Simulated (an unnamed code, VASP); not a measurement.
# Hf: VASP beside the unnamed code

```
Hf
1.0
     3.12385    0.00000    0.00000
    -1.56192    2.70533    0.00000
     0.00000    0.00000   24.97026
Hf
3
Direct
  0.66667 0.33333 0.28033
  0.33333 0.66667 0.37528
  0.66667 0.33333 0.47513
```

Alike in both runs: task single point; functional PBEsol; dispersion D3(BJ); k mesh 12 × 12 × 1; occupations methfessel-paxton of order 1, width 0.1 eV; no spin polarisation.

```csv
,VASP,unnamed code
version,VASP 6.6.1,unnamed code
potentials or method,"VASP PAW PBE potentials, release 64 (Hf_pv)","scalar-relativistic, plane waves, PAW"
plane-wave cutoff (eV),400,420
valence electrons in the cell,30,78
```

```csv
,VASP,unnamed code,unnamed code less VASP
gap on the k mesh at the Fermi level (eV),none,none,-
rms of the force components (eV/Å),0.189,0.189,+0.0003
```

VASP's potentials were made for PBE, not for PBEsol, and the unnamed code warns of the same on its side. Atom by atom the forces differ by 0.017 eV/Å (rms over components). A gap of «none» marks a metal or a gap that the smearing closes. VASP's potentials hold 30 valence electrons a cell and the unnamed code's 78, so a difference there can come from the potentials and not from the codes. The unnamed code's warnings: xc potential rough in thin density.

Neither program's run includes spin-orbit coupling.

How long it took:

- unnamed code: 28 s of wall time on 2 threads of an Arm Neoverse N1, started by `dft run input.yaml --threads 2 --pin off --max-ram 5120MiB --backend cpu --events-out ev --progress --plain --runs-dir out`.

Each run was timed once on a shared host, so it is rough. A time includes anything else that the run computed. The unnamed code was a development build.
